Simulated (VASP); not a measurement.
# Sc4S3 (F-43m) in VASP: single point with PBE

Aim: the single point of Sc4S3 with PBE.

Program: VASP 6.6.1. These are calculated values, not measurements. Logs are shortened: lines on timing, memory, paths and dates and some standing lists are left out, and cuts for length are marked.

### 1 The cell of the first run

The structure is cubic, space group F-43m (No. 216). The conventional cell has a = 9.394 Å, b = 9.394 Å, c = 9.394 Å, α = 90.00°, β = 90.00°, γ = 90.00°. Within 3.0 Å of Sc (site symmetry 3m) lie 1 S at 2.27 Å and 3 Sc at 2.93 Å. Within 5.2 Å of S (site symmetry -43m) lie 12 Sc at 3.94 Å and 8 S at 4.07 Å. Within 5.1 Å of S (site symmetry -43m) lie 12 Sc at 3.86 Å and 10 S at 4.07 to 4.70 Å. Within 3.0 Å of S (site symmetry -43m) lie 4 Sc at 2.27 Å.

The cell was generated, and may not be a known phase.

### 2 Single point, PBE

File INCAR:

```
SYSTEM = Sc4S3
PREC = Accurate
ENCUT = 500
EDIFF = 1E-6
ISMEAR = 0
SIGMA = 0.2
LREAL = .False.
LASPH = .True.
NELM = 120
ALGO = Normal
ISIF = 2
LWAVE = .False.
LCHARG = .True.
GGA = PE
LELF = .True.
LVHAR = .True.
NBANDS = 40
GGA_COMPAT = .False.
```

File KPOINTS:

```
regular mesh
0
Gamma
  3 3 3
  0 0 0
```

File POSCAR:

```
Sc4S3
1.0
    0.0000000000      4.6972217275      4.6972217275
    4.6972217275      0.0000000000      4.6972217275
    4.6972217275      4.6972217275      0.0000000000
Sc S
4 3
Direct
    0.8603135362      0.8603135362      0.8603135362
    0.8603135362      0.8603135362      0.4190593915
    0.8603135362      0.4190593915      0.8603135362
    0.4190593915      0.8603135362      0.8603135362
    0.2500000000      0.2500000000      0.2500000000
    0.5000000000      0.5000000000      0.5000000000
    0.0000000000      0.0000000000      0.0000000000
```

Potentials or basis: VASP PAW PBE potentials, release 64 (Sc_sv, S).

On the command line:

```console
$ cat potpaw_PBE.64/Sc_sv/POTCAR potpaw_PBE.64/S/POTCAR > POTCAR
$ mpirun -np 1 vasp_std > vasp.out
```

OUTCAR:

```text
SYSTEM = Sc4S3
   PREC = Accurate
   ENCUT = 500
   EDIFF = 1E-6
   ISMEAR = 0
   LREAL = .False.
   LASPH = .True.
   NELM = 120
   ISIF = 2
   GGA = PE

 ion  position               nearest neighbor table
   1  0.860  0.860  0.860-   7 2.27   3 2.93   4 2.93   2 2.93
   2  0.860  0.860  0.419-   7 2.27   3 2.93   4 2.93   1 2.93
   3  0.860  0.419  0.860-   7 2.27   2 2.93   4 2.93   1 2.93
   4  0.419  0.860  0.860-   7 2.27   2 2.93   3 2.93   1 2.93
   5  0.250  0.250  0.250-
   6  0.500  0.500  0.500-
   7  0.000  0.000  0.000-   1 2.27   2 2.27   3 2.27   4 2.27

  LATTYP: Found a face centered cubic cell.
 ALAT       =     9.3944434550

  Lattice vectors:

 A1 = (   0.0000000000,   4.6972217275,   4.6972217275)
 A2 = (   4.6972217275,   0.0000000000,   4.6972217275)
 A3 = (   4.6972217275,   4.6972217275,   0.0000000000)

Analysis of symmetry for initial positions (statically):
=====================================================================
 Subroutine PRICEL returns:
 Original cell was already a primitive cell.

 Routine SETGRP: Setting up the symmetry group for a
 face centered cubic supercell.

 Subroutine GETGRP returns: Found 24 space group operations
 (whereof 24 operations were pure point group operations)
 out of a pool of 48 trial point group operations.

The static configuration has the point symmetry T_d .

Analysis of symmetry for dynamics (positions and initial velocities):
=====================================================================
 Subroutine PRICEL returns:
 Original cell was already a primitive cell.

 Routine SETGRP: Setting up the symmetry group for a
 face centered cubic supercell.

 Subroutine GETGRP returns: Found 24 space group operations
 (whereof 24 operations were pure point group operations)
 out of a pool of 48 trial point group operations.

The dynamic configuration has the point symmetry T_d .

 Subroutine INISYM returns: Found 24 space group operations
 (whereof 24 operations are pure point group operations),
 and found     1 'primitive' translations

----------------------------------------------------------------------------------------

                                     Primitive cell

  volume of cell :     207.2780

  direct lattice vectors                    reciprocal lattice vectors
     0.000000000  4.697221727  4.697221727    -0.106445901  0.106445901  0.106445901
     4.697221727  0.000000000  4.697221727     0.106445901 -0.106445901  0.106445901
     4.697221727  4.697221727  0.000000000     0.106445901  0.106445901 -0.106445901

  length of vectors
     6.642874673  6.642874673  6.642874673     0.184369709  0.184369709  0.184369709

  position of ions in fractional coordinates (direct lattice)
     0.860313536  0.860313536  0.860313536
     0.860313536  0.860313536  0.419059391
     0.860313536  0.419059391  0.860313536
     0.419059391  0.860313536  0.860313536
     0.250000000  0.250000000  0.250000000
     0.500000000  0.500000000  0.500000000
     0.000000000  0.000000000  0.000000000

  ion indices of the primitive-cell ions
   primitive index   ion index
                 1           1
                 2           2
                 3           3
                 4           4
                 5           5
                 6           6
                 7           7

----------------------------------------------------------------------------------------

 KPOINTS: regular mesh

Automatic generation of k-mesh.
 Grid dimensions read from file:
 generate k-points for:    3    3    3

 Generating k-lattice:

  Cartesian coordinates                     Fractional coordinates (reciprocal lattice)
    -0.035481967  0.035481967  0.035481967     0.333333333  0.000000000  0.000000000
     0.035481967 -0.035481967  0.035481967     0.000000000  0.333333333  0.000000000
     0.035481967  0.035481967 -0.035481967     0.000000000  0.000000000  0.333333333

  Length of vectors
     0.061456570  0.061456570  0.061456570

  Shift w.r.t. Gamma in fractional coordinates (k-lattice)
     0.000000000  0.000000000  0.000000000

 Subroutine IBZKPT returns following result:
 ===========================================

 Found      4 irreducible k-points:

 Following reciprocal coordinates:
            Coordinates               Weight
  0.000000  0.000000  0.000000      1.000000
  0.333333  0.000000  0.000000      8.000000
  0.333333  0.333333  0.000000      6.000000
 -0.333333  0.333333  0.000000     12.000000
   k-points           NKPTS =      4   k-points in BZ     NKDIM =      4   number of bands    NBANDS=     40
   number of dos      NEDOS =    301   number of ions     NIONS =      7
   total plane-waves  NPLWV = 110592
   dimension x,y,z NGX =    48 NGY =   48 NGZ =   48
   dimension x,y,z NGXF=    96 NGYF=   96 NGZF=   96
   ions per type =               4   3
   NGX,Y,Z   is equivalent  to a cutoff of  12.01, 12.01, 12.01 a.u.
   NGXF,Y,Z  is equivalent  to a cutoff of  24.03, 24.03, 24.03 a.u.
 SYSTEM =  Sc4S3
   PREC   = accura    normal or accurate (medium, high low for compatibility)
   ISTART =      0    job   : 0-new  1-cont  2-samecut
   ICHARG =      2    charge: 1-file 2-atom 10-const
   ISPIN  =      1    spin polarized calculation?
   LNONCOLLINEAR =      F non collinear calculations
   LSORBIT =      F    spin-orbit coupling
   LASPH  =      T    aspherical Exc in radial PAW
   ENCUT  =  500.0 eV  36.75 Ry    6.06 a.u.  12.11 12.11 12.11*2*pi/ulx,y,z
   NELM   =    120;   NELMIN=  2; NELMDL= -5     # of ELM steps
   EDIFF  = 0.1E-05   stopping-criterion for ELM
   LREAL  =      F    real-space projection
   EDIFFG = 0.1E-04   stopping-criterion for IOM
   NSW    =      0    number of steps for IOM
   IBRION =     -1    ionic relax: 0-MD 1-quasi-New 2-CG
   NFREE  =      0    steps in history (QN), initial steepest desc. (CG)
   ISIF   =      2    stress and relaxation
   ISYM   =      2    0-nonsym 1-usesym 2-fastsym
   POTIM  = 0.5000    time-step for ionic-motion
   TEBEG  =    0.0;   TEEND  =   0.0 temperature during run
   PSTRESS=    0.0 pullay stress
   NELECT =      62.0000    total number of electrons
   NUPDOWN=      -1.0000    fix difference up-down
   EMIN   =  10.00;   EMAX   =-10.00  energy-range for DOS
   EFERMI =   0.00;   METHOD = LEGACY
   ISMEAR =     0;   SIGMA  =   0.20  broadening in eV -4-tet -1-fermi 0-gaus
   EFERMI_NEDOS =   21; number of points for ismear=-14 and -15
   IALGO  =     38    algorithm
   IMIX   =      4    mixing-type and parameters
     AMIX     =   0.40;   BMIX     =  1.00
     AMIX_MAG =   1.60;   BMIX_MAG =  1.00
  volume/ion in A,a.u.               =      29.61       199.83
  Fermi-wavevector in a.u.,A,eV,Ry     =   1.094849  2.068965 16.309235  1.198695
  Thomas-Fermi vector in A             =   2.231162
   LORBIT       =      0    0 simple, 1 ext, 2 COOP (PROOUT), +10 PAW based schemes
   GGA     = PE    functional components
   LHFCALC =     F    Hartree Fock is set to
   AEXX    =    0.0000 exact exchange contribution
   IVDW    =     0    specifies the selected vdW correction
   LEPSILON=     F    determine dielectric tensor
   LRPA    =     F    only Hartree local field effects (RPA)
 non-spin polarized calculation
 Gauss-broadening in eV      SIGMA  =   0.20
  energy-cutoff  :      500.00
  volume of cell :      207.28
 maximum number of plane-waves:      5273
   NGX = 25   NGY = 25   NGZ = 25

 number of electron      61.9999991 magnetization

 Free energy of the ion-electron system (eV)
  ---------------------------------------------------
  ext. energy  EPLUGINS =         0.00000000
  ---------------------------------------------------
  free energy    TOTEN  =       -35.20645845 eV

  energy without entropy =      -35.03005085  energy(sigma->0) =      -35.11825465

 E-fermi :   2.4988     XC(G=0):  -8.4387

 val. band max:        2.3716099040   @ k =   0.0000   0.0000   0.0000
 cond. band min:       2.5547018919   @ k =  -0.3333   0.3333   0.0000
 fundamental gap:      0.1830919879
 Fermi energy:         2.4987914457

 k-point     1 :       0.0000    0.0000    0.0000
  band No.  band energies     occupation
      1     -47.6304      2.00000
      2     -47.5573      2.00000
      3     -47.5573      2.00000
      4     -47.5573      2.00000
      5     -26.4573      2.00000
      6     -26.4375      2.00000
[... 32 lines left out ...]
     39       4.2424      0.00000
     40       4.2425      0.00000

 k-point     2 :       0.3333    0.0000    0.0000
  band No.  band energies     occupation
      1     -47.6273      2.00000
      2     -47.5605      2.00000
      3     -47.5573      2.00000
      4     -47.5573      2.00000
      5     -26.4421      2.00000
      6     -26.4294      2.00000
[... 32 lines left out ...]
     39       4.0525      0.00000
     40       4.0545      0.00000

 k-point     3 :       0.3333    0.3333    0.0000
  band No.  band energies     occupation
      1     -47.6262      2.00000
      2     -47.5616      2.00000
      3     -47.5573      2.00000
      4     -47.5573      2.00000
      5     -26.4383      2.00000
      6     -26.4206      2.00000
[... 32 lines left out ...]
     39       3.7428      0.00000
     40       4.1839      0.00000

 k-point     4 :      -0.3333    0.3333    0.0000
  band No.  band energies     occupation
      1     -47.6251      2.00000
      2     -47.5627      2.00000
      3     -47.5573      2.00000
      4     -47.5573      2.00000
      5     -26.4327      2.00000
      6     -26.4229      2.00000
[... 32 lines left out ...]
     39       3.9089      0.00000
     40       4.0676      0.00000

------------------------ aborting loop because EDIFF is reached ----------------------------------------

  FORCE on cell =-STRESS in cart. coord.  units (eV):
  Direction    XX          YY          ZZ          XY          YZ          ZX
  --------------------------------------------------------------------------------------
  -------------------------------------------------------------------------------------
  Total        1.0295034      1.0295034      1.0295034     -0.0000000      0.0000000     -0.0000000
  in kB        7.9576568      7.9576568      7.9576568     -0.0000000      0.0000000     -0.0000000
  external PRESSURE =       7.9576568 kB  Pullay stress =       0.0000000 kB

 VOLUME and BASIS-vectors are now :
 -----------------------------------------------------------------------------
  energy-cutoff  :      500.00
  volume of cell :      207.28
      direct lattice vectors                 reciprocal lattice vectors
     0.000000000  4.697221727  4.697221727    -0.106445901  0.106445901  0.106445901
     4.697221727  0.000000000  4.697221727     0.106445901 -0.106445901  0.106445901
     4.697221727  4.697221727  0.000000000     0.106445901  0.106445901 -0.106445901

 POSITION                                       TOTAL-FORCE (eV/Angst)
 -----------------------------------------------------------------------------------
      8.08217      8.08217      8.08217        -0.072492     -0.072492     -0.072492
      6.00950      6.00950      8.08217         0.072492      0.072492     -0.072492
      6.00950      8.08217      6.00950         0.072492     -0.072492      0.072492
      8.08217      6.00950      6.00950        -0.072492      0.072492      0.072492
      2.34861      2.34861      2.34861        -0.000000      0.000000     -0.000000
      4.69722      4.69722      4.69722        -0.000000      0.000000     -0.000000
      0.00000      0.00000      0.00000        -0.000000     -0.000000     -0.000000
 -----------------------------------------------------------------------------------
    total drift:                               -0.000001     -0.000001     -0.000001

  FREE ENERGIE OF THE ION-ELECTRON SYSTEM (eV)
  ---------------------------------------------------
  free  energy   TOTEN  =       -35.2064584486 eV

  energy  without entropy=      -35.0300508477  energy(sigma->0) =      -35.11825465
```

Wall time 68 s (1 thread of Intel Xeon 8481C, shared host); peak memory 0.33 GiB.

Results:

| Item | Value |
| --- | --- |
| Free energy | -35.2065 eV |
| Pressure | 0.8 GPa |
| Largest force | 0.126 eV/Å |
| Band gap on the k mesh | zero (bands 31 and 32 overlap by 0.28 eV) |

Forces in eV/Å, atoms in the order of the input:
```
Sc  -0.072 -0.072 -0.072
Sc   0.072  0.072 -0.072
Sc   0.072 -0.072  0.072
Sc  -0.072  0.072  0.072
S    0.000  0.000  0.000
S    0.000  0.000  0.000
S    0.000  0.000  0.000
```

Levels at points of the mesh, in eV from the Fermi level:
| k point | band 29 | band 30 | band 31 | band 32 | band 33 | band 34 |
| --- | --- | --- | --- | --- | --- | --- |
| (0.00, 0.00, 0.00) | -1.56 | -0.24 | -0.13 | -0.13 | 0.28 | 0.28 |

Caveat: the k points lie up to 0.39 Å⁻¹ apart.

The gap in the log of VASP goes by the Fermi energy; the results here count the filled bands.